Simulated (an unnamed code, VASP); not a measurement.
One calculation of BRh, two programs

```xyz
4
Lattice="2.9819 0.0000 0.0000 -1.4909 2.5824 0.0000 0.0000 0.0000 5.5556" Properties=species:S:1:pos:R:3 pbc="T T T"
B     1.4909    0.8608    4.1667
B     0.0000    1.7216    1.3889
Rh    0.0000    0.0000    0.0000
Rh    0.0000    0.0000    2.7778
```

Alike in both runs: task electric field gradients; functional r2SCAN; k mesh 16 × 16 × 8; occupations fermi-dirac, width 0.05 eV; no spin polarisation.

|  | VASP | unnamed code |
| --- | --- | --- |
| version | VASP 6.6.1 | unnamed code |
| potentials or method | VASP PAW PBE potentials, release 64 (B, Rh_pv), cutoff 520 eV | all-electron PAW with datasets made for the crystal, scalar-relativistic |

The unnamed code gave:

| Property | Result |
| --- | --- |
| pressure (GPa) | -5.8 |
| traceless stress, the component that is largest in VASP (GPa) | -0.34 |
| size of Vzz on the site where it differs most (V/Å²) | 8.5 |

Estimate VASP's values.

pressure (GPa): -5.3; traceless stress, the component that is largest in VASP (GPa): -0.41; size of Vzz on the site where it differs most (V/Å²): 23.3.

VASP's potentials were made for PBE, not for r2SCAN. The unnamed code ran all-electron here, and VASP with PAW potentials.
